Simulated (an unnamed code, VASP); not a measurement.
# One calculation of S, two programs

```
CELL_PARAMETERS angstrom
6.31343 3.64506 2.03560
-6.31343 3.64506 2.03560
0.00000 -7.29012 2.03560
ATOMIC_POSITIONS crystal
S 0.59142 0.39093 0.29879
S 0.29879 0.59142 0.39093
S 0.39093 0.29879 0.59142
S 0.40858 0.60907 0.70121
S 0.70121 0.40858 0.60907
S 0.60907 0.70121 0.40858
```

Alike in both runs: functional RPBE; k mesh 5 × 5 × 5; occupations fermi-dirac, width 0.05 eV; no spin polarisation.

The unnamed code relaxed the structure, and its values are those at the end. VASP's run is a single point on that final structure, the one shown.

|  | VASP | unnamed code |
| --- | --- | --- |
| version | VASP 6.6.1 | unnamed code |
| potentials or method | VASP PAW PBE potentials, release 64 (S) | plane waves (420 eV) with PAW, scalar-relativistic |
| plane-wave cutoff (eV) | 520 | 420 |
| valence electrons in the cell | 36 | 36 |

The unnamed code gave:

- pressure (GPa): 0.0
- rms of the force components (eV/Å): 0.000

Task: Which values does VASP return?

Result: Pressure (GPa): -0.3; rms of the force components (eV/Å): 0.091.

VASP's potentials were made for PBE, not for RPBE.

Cost of the runs:

- unnamed code: 34 s of wall time on 2 threads of an Intel Xeon 6975P-C (Granite Rapids).

Each time is that of a single run on a host shared with other jobs, which can slow it. The unnamed code's time covers its whole relaxation, of 24 steps. The unnamed code was a development build. These times show the scale of the cost.
